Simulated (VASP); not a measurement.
Lu2Br2F3: single point with PBE

Lu2Br2F3:

```
Lu F Br
1.0
     0.00000    6.61381    0.00000
     7.13166    0.00000   -0.34901
    -2.42773    3.30691   -7.04829
Lu F Br
4 6 4
Direct
  0.51854 0.31325 0.29482
  0.81335 0.18675 0.70518
  0.48146 0.68675 0.70518
  0.18665 0.81325 0.29482
  0.42098 0.02100 0.25969
  0.68067 0.47900 0.74031
  0.57902 0.97900 0.74031
  0.31933 0.52100 0.25969
  0.71796 0.25000 0.00000
  0.28204 0.75000 0.00000
  0.22726 0.33815 0.67719
  0.90444 0.16185 0.32281
  0.77274 0.66185 0.32281
  0.09556 0.83815 0.67719
```

```json
{
 "Program": "VASP 6.6.1",
 "Task": "single point",
 "Functional": "PBE",
 "Potentials or basis": "VASP PAW PBE potentials, release 64 (Lu, F, Br)",
 "Cutoff": "600 eV",
 "k mesh": "3 × 3 × 3",
 "Occupations": "fermi-dirac, width 0.0175 eV",
 "Spin": "no spin polarisation"
}
```

* Pressure: 0.4 GPa
* Largest force: 0.144 eV/Å
* Band gap on the k mesh: zero (bands 85 and 86 overlap by 0.26 eV)

Forces on the atoms (eV/Å):
```
Lu  -0.013  0.093 -0.109
Lu   0.013  0.093  0.109
Lu   0.013 -0.093  0.109
Lu  -0.013 -0.093 -0.109
F   -0.001  0.038  0.022
F    0.001  0.038 -0.022
F    0.001 -0.038 -0.022
F   -0.001 -0.038  0.022
F    0.000  0.028  0.000
F    0.000 -0.028  0.000
Br  -0.002 -0.002 -0.011
Br   0.002 -0.002  0.011
Br   0.002  0.002  0.011
Br  -0.002  0.002 -0.011
```

Stress tensor (GPa, compression positive):
```
0.51 0.00 0.01
0.00 0.21 0.00
0.01 0.00 0.36
```

Levels at points of the mesh, in eV from the Fermi level:
| k point | band 83 | band 84 | band 85 | band 86 | band 87 | band 88 |
| --- | --- | --- | --- | --- | --- | --- |
| (0.00, 0.00, 0.00) | -4.26 | -4.22 | -0.63 | -0.20 | 0.81 | 0.88 |

Wall time 28 min on 1 thread of Intel Xeon 8259CL, with other jobs on the host, peak memory 0.71 GiB.

Caveat: spin-orbit coupling is left out, which moves the levels of the heavy elements.
